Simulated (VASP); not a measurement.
# BeZnTeS (an interface model) (hm.n4) in VASP: single point with PBE

Aim: the single point of BeZnTeS (an interface model) (hm.n4) with PBE.

All numbers are computed with VASP 6.6.1; they aren't measurements. Logs are shortened: lines on timing, memory, paths and dates and some standing lists are left out, and cuts for length are marked.

## 1. The cell of the first run

The cell holds layers of an interface, 16 atoms: a = 3.927 Å, b = 5.554 Å, c = 15.647 Å, α = 90.00°, β = 90.00°, γ = 90.00°.

## 2. Single point, PBE

INCAR

```
SYSTEM = BeZnTeS
PREC = Accurate
ENCUT = 520
EDIFF = 1E-6
ISMEAR = 0
SIGMA = 0.03
LREAL = .FALSE.
LASPH = .TRUE.
NELM = 120
ALGO = Normal
ISIF = 2
LWAVE = .FALSE.
LCHARG = .FALSE.
GGA = PE
NBANDS = 66
GGA_COMPAT = .FALSE.
```

KPOINTS

```
regular mesh
0
G
  6 6 2
  0 0 0
```

POSCAR

```
BeZnTeS
1.0
    3.9273678283      0.0000000000      0.0000000000
    0.0000000000      5.5541368691      0.0000000000
    0.0000000000      0.0000000000     15.6470945453
Zn S Be Te
4 4 4 4
Direct
    0.0000000000      0.0286195141      0.0019844558
    0.5000000000      0.5331199459      0.1186730530
    0.0000000000      0.0331199459      0.2453575223
    0.5000000000      0.5286195141      0.3620461195
    0.5000000000      0.2737783187     -0.0027716820
    0.0000000000      0.7765369466      0.1239611799
    0.5000000000      0.2765369466      0.2400693953
    0.0000000000      0.7737783187      0.3668022573
    0.0000000000     -0.0320662489      0.4816490063
    0.5000000000      0.4706925813      0.6203677567
    0.0000000000     -0.0293074187      0.7436628186
    0.5000000000      0.4679337511      0.8823815689
    0.5000000000      0.2243417433      0.4916989028
    0.0000000000      0.7249771989      0.6145044527
    0.5000000000      0.2249771989      0.7495261226
    0.0000000000      0.7243417433      0.8723316725
```

Potentials or basis: VASP PAW PBE potentials, release 64 (Zn, S, Be, Te).

Command:

```bash
$ cat potpaw_PBE.64/Zn/POTCAR potpaw_PBE.64/S/POTCAR potpaw_PBE.64/Be/POTCAR potpaw_PBE.64/Te/POTCAR > POTCAR
$ mpirun -np 1 vasp_std > vasp.out
```

OUTCAR:

```text
SYSTEM = BeZnTeS
   PREC = Accurate
   ENCUT = 520
   EDIFF = 1E-6
   ISMEAR = 0
   LREAL = .FALSE.
   LASPH = .TRUE.
   NELM = 120
   ISIF = 2
   GGA = PE

 ion  position               nearest neighbor table
   1  0.000  0.029  0.002-   6 2.37   5 2.39   5 2.39  16 2.64
   2  0.500  0.533  0.119-   7 2.37   5 2.38   6 2.39   6 2.39
   3  0.000  0.033  0.245-   6 2.37   8 2.38   7 2.39   7 2.39
   4  0.500  0.529  0.362-   7 2.37   8 2.39   8 2.39  13 2.64
   5  0.500  0.274  0.997-  12 2.10   2 2.38   1 2.39   1 2.39
   6  0.000  0.777  0.124-   1 2.37   3 2.37   2 2.39   2 2.39
[... 8 lines left out ...]
  15  0.500  0.225  0.750-  11 2.42  11 2.42  10 2.44  12 2.48
  16  0.000  0.724  0.872-  12 2.43  12 2.43  11 2.43   1 2.64

  LATTYP: Found a simple orthorhombic cell.
 ALAT       =     3.9273678283
 B/A-ratio  =     1.4142135679
 C/A-ratio  =     3.9841174113

  Lattice vectors:

 A1 = (   3.9273678283,   0.0000000000,   0.0000000000)
 A2 = (   0.0000000000,   5.5541368691,   0.0000000000)
 A3 = (   0.0000000000,   0.0000000000,  15.6470945453)

Analysis of symmetry for initial positions (statically):
=====================================================================
 Subroutine PRICEL returns:
 Original cell was already a primitive cell.

 Routine SETGRP: Setting up the symmetry group for a
 simple orthorhombic supercell.

 Subroutine GETGRP returns: Found  4 space group operations
 (whereof  2 operations were pure point group operations)
 out of a pool of  8 trial point group operations.

The static configuration has the point symmetry C_1h.
 The point group associated with its full space group is C_2v.

Analysis of symmetry for dynamics (positions and initial velocities):
=====================================================================
 Subroutine PRICEL returns:
 Original cell was already a primitive cell.

 Routine SETGRP: Setting up the symmetry group for a
 simple orthorhombic supercell.

 Subroutine GETGRP returns: Found  4 space group operations
 (whereof  2 operations were pure point group operations)
 out of a pool of  8 trial point group operations.

The dynamic configuration has the point symmetry C_1h.
 The point group associated with its full space group is C_2v.

 Subroutine INISYM returns: Found  4 space group operations
 (whereof  2 operations are pure point group operations),
 and found     1 'primitive' translations

----------------------------------------------------------------------------------------

                                     Primitive cell

[... 127 lines left out ...]
   TEBEG  =    0.0;   TEEND  =   0.0 temperature during run
   PSTRESS=    0.0 pullay stress
   NELECT =     104.0000    total number of electrons
   NUPDOWN=      -1.0000    fix difference up-down
   EMIN   =  10.00;   EMAX   =-10.00  energy-range for DOS
   EFERMI =   0.00;   METHOD = LEGACY
   ISMEAR =     0;   SIGMA  =   0.03  broadening in eV -4-tet -1-fermi 0-gaus
   EFERMI_NEDOS =   21; number of points for ismear=-14 and -15
   IALGO  =     38    algorithm
   IMIX   =      4    mixing-type and parameters
     AMIX     =   0.40;   BMIX     =  1.00
     AMIX_MAG =   1.60;   BMIX_MAG =  1.00
  volume/ion in A,a.u.               =      21.33       143.96
  Fermi-wavevector in a.u.,A,eV,Ry     =   1.101629  2.081777 16.511843  1.213586
  Thomas-Fermi vector in A             =   2.238059
   LORBIT       =      0    0 simple, 1 ext, 2 COOP (PROOUT), +10 PAW based schemes
   GGA     = PE    functional components
   LHFCALC =     F    Hartree Fock is set to
   AEXX    =    0.0000 exact exchange contribution
   IVDW    =     0    specifies the selected vdW correction
   LEPSILON=     F    determine dielectric tensor
   LRPA    =     F    only Hartree local field effects (RPA)
 non-spin polarized calculation
 Gauss-broadening in eV      SIGMA  =   0.03
  energy-cutoff  :      520.00
  volume of cell :      341.31
 maximum number of plane-waves:      9216
 NGX is ok and might be reduce to    30
   NGX = 15   NGY = 21   NGZ = 59

 number of electron     103.9999991 magnetization

 Free energy of the ion-electron system (eV)
  ---------------------------------------------------
  ext. energy  EPLUGINS =         0.00000000
  ---------------------------------------------------
  free energy    TOTEN  =       -58.05503036 eV

  energy without entropy =      -58.05503036  energy(sigma->0) =      -58.05503036

 E-fermi :   4.2673     XC(G=0):  -9.2663

 val. band max:        4.0767634439   @ k =   0.0000   0.0000   0.5000
 cond. band min:       5.5325422389   @ k =   0.0000   0.0000   0.0000
 fundamental gap:      1.4557787950
 Fermi energy:         4.2672978377

 k-point     1 :       0.0000    0.0000    0.0000
  band No.  band energies     occupation
      1      -9.7549      2.00000
      2      -9.4087      2.00000
      3      -9.0468      2.00000
      4      -8.8099      2.00000
      5      -7.9870      2.00000
      6      -7.4095      2.00000
[... 1597 lines left out ...]
     63       8.3233      0.00000
     64       8.3233      0.00000

 [... further k-points ...]

 [bands above 64 left out]

------------------------ aborting loop because EDIFF is reached ----------------------------------------

  FORCE on cell =-STRESS in cart. coord.  units (eV):
  Direction    XX          YY          ZZ          XY          YZ          ZX
  --------------------------------------------------------------------------------------
  -------------------------------------------------------------------------------------
  Total        0.8506402      0.5736453     -0.0104242      0.0000000      0.0000000      0.0000000
  in kB        3.9930488      2.6927880     -0.0489329      0.0000000      0.0000000      0.0000000
  external PRESSURE =       2.2123013 kB  Pullay stress =       0.0000000 kB

 VOLUME and BASIS-vectors are now :
 -----------------------------------------------------------------------------
  energy-cutoff  :      520.00
  volume of cell :      341.31
      direct lattice vectors                 reciprocal lattice vectors
     3.927367828  0.000000000  0.000000000     0.254623464  0.000000000  0.000000000
     0.000000000  5.554136869  0.000000000     0.000000000  0.180045977  0.000000000
     0.000000000  0.000000000 15.647094545     0.000000000  0.000000000  0.063909629

 POSITION                                       TOTAL-FORCE (eV/Angst)
 -----------------------------------------------------------------------------------
      0.00000      0.15896      0.03105         0.000000     -0.004619     -0.009209
      1.96368      2.96102      1.85689         0.000000      0.000507      0.001652
      0.00000      0.18395      3.83913         0.000000      0.000507     -0.001652
      1.96368      2.93603      5.66497         0.000000     -0.004619      0.009209
      1.96368      1.52060     15.60373         0.000000      0.007856     -0.010501
      0.00000      4.31299      1.93963         0.000000     -0.004202     -0.000968
[... 8 lines left out ...]
      1.96368      1.24955     11.72791         0.000000      0.003681      0.002869
      0.00000      4.02309     13.64946         0.000000      0.014853     -0.005220
 -----------------------------------------------------------------------------------
    total drift:                                0.000000     -0.000060      0.000244

  FREE ENERGIE OF THE ION-ELECTRON SYSTEM (eV)
  ---------------------------------------------------
  free  energy   TOTEN  =       -58.0550303580 eV

  energy  without entropy=      -58.0550303580  energy(sigma->0) =      -58.05503036
```

OSZICAR:

```text
N       E                     dE             d eps       ncg     rms          rms(c)
DAV:   1     0.766508778012E+03    0.76651E+03   -0.42866E+04  4224   0.157E+03
DAV:   2     0.569704448934E+02   -0.70954E+03   -0.67766E+03  4328   0.360E+02
DAV:   3    -0.545330405607E+02   -0.11150E+03   -0.10892E+03  4804   0.140E+02
DAV:   4    -0.604646559687E+02   -0.59316E+01   -0.58993E+01  5112   0.320E+01
DAV:   5    -0.606028411786E+02   -0.13819E+00   -0.13796E+00  5376   0.511E+00    0.151E+01
DAV:   6    -0.581071046937E+02    0.24957E+01   -0.45850E+00  6436   0.443E+01    0.108E+01
DAV:   7    -0.581211277476E+02   -0.14023E-01   -0.67755E+00  5208   0.928E+00    0.475E+00
DAV:   8    -0.580616531568E+02    0.59475E-01   -0.75690E-01  5736   0.806E+00    0.183E+00
DAV:   9    -0.580573608173E+02    0.42923E-02   -0.14953E-01  5712   0.588E+00    0.808E-01
DAV:  10    -0.580557985698E+02    0.15622E-02   -0.32334E-02  5320   0.202E+00    0.536E-01
DAV:  11    -0.580547826501E+02    0.10159E-02   -0.70993E-03  5984   0.897E-01    0.331E-01
DAV:  12    -0.580548228488E+02   -0.40199E-04   -0.25231E-03  6072   0.690E-01    0.115E-01
DAV:  13    -0.580549815391E+02   -0.15869E-03   -0.10538E-03  4846   0.218E-01    0.580E-02
DAV:  14    -0.580550152354E+02   -0.33696E-04   -0.18890E-04  6022   0.143E-01    0.243E-02
DAV:  15    -0.580550258360E+02   -0.10601E-04   -0.65573E-05  5294   0.922E-02    0.154E-02
DAV:  16    -0.580550300639E+02   -0.42280E-05   -0.15687E-05  4950   0.236E-02    0.797E-03
DAV:  17    -0.580550303580E+02   -0.29403E-06   -0.37870E-06  4406   0.222E-02
   1 F= -.58055030E+02 E0= -.58055030E+02  d E =-.119355E-20
```

Wall time 22 min (1 thread of Intel Xeon 6975P-C, shared host); peak memory 0.8 GiB.

Results:

- Free energy: -58.0550 eV
- Pressure: 0.2 GPa
- Largest force: 0.025 eV/Å
- Band gap on the k mesh: 1.46 eV, indirect (the least direct gap lies 1.0 meV higher)

Forces on the atoms (eV/Å):
```
Zn   0.000 -0.005 -0.009
Zn   0.000  0.001  0.002
Zn   0.000  0.001 -0.002
Zn   0.000 -0.005  0.009
S    0.000  0.008 -0.011
S    0.000 -0.004 -0.001
S    0.000 -0.004  0.001
S    0.000  0.008  0.011
Be   0.000 -0.018 -0.018
Be   0.000  0.000  0.000
Be   0.000  0.000  0.000
Be   0.000 -0.018  0.018
Te   0.000  0.015  0.005
Te   0.000  0.004 -0.003
Te   0.000  0.004  0.003
Te   0.000  0.015 -0.005
```

Levels at points of the mesh, in eV from the valence-band top:
```tsv
k point	band 49	band 50	band 51	band 52	band 53	band 54	band 55	band 56
(0.00, 0.00, 0.00)	-0.64	-0.46	-0.35	0.00	1.46	2.13	2.61	2.74
(0.50, 0.00, 0.00)	-2.39	-2.39	-1.43	-1.43	2.11	2.11	2.61	2.61
(0.00, 0.50, 0.00)	-1.18	-1.18	-1.10	-1.10	2.16	2.16	2.75	2.75
(0.50, 0.50, 0.00)	-1.46	-1.46	-1.33	-1.33	2.47	2.47	3.79	3.79
(0.00, 0.00, 0.50)	-1.17	-0.46	-0.37	0.00	1.77	2.35	2.39	2.77
(0.50, 0.00, 0.50)	-2.13	-2.13	-1.65	-1.65	2.39	2.39	2.43	2.43
(0.00, 0.50, 0.50)	-1.18	-1.18	-1.10	-1.10	2.20	2.20	2.74	2.74
(0.50, 0.50, 0.50)	-1.79	-1.79	-1.34	-1.34	2.84	2.84	3.31	3.31
```

Caveat: spin-orbit coupling is left out, which moves the levels of the heavy elements.
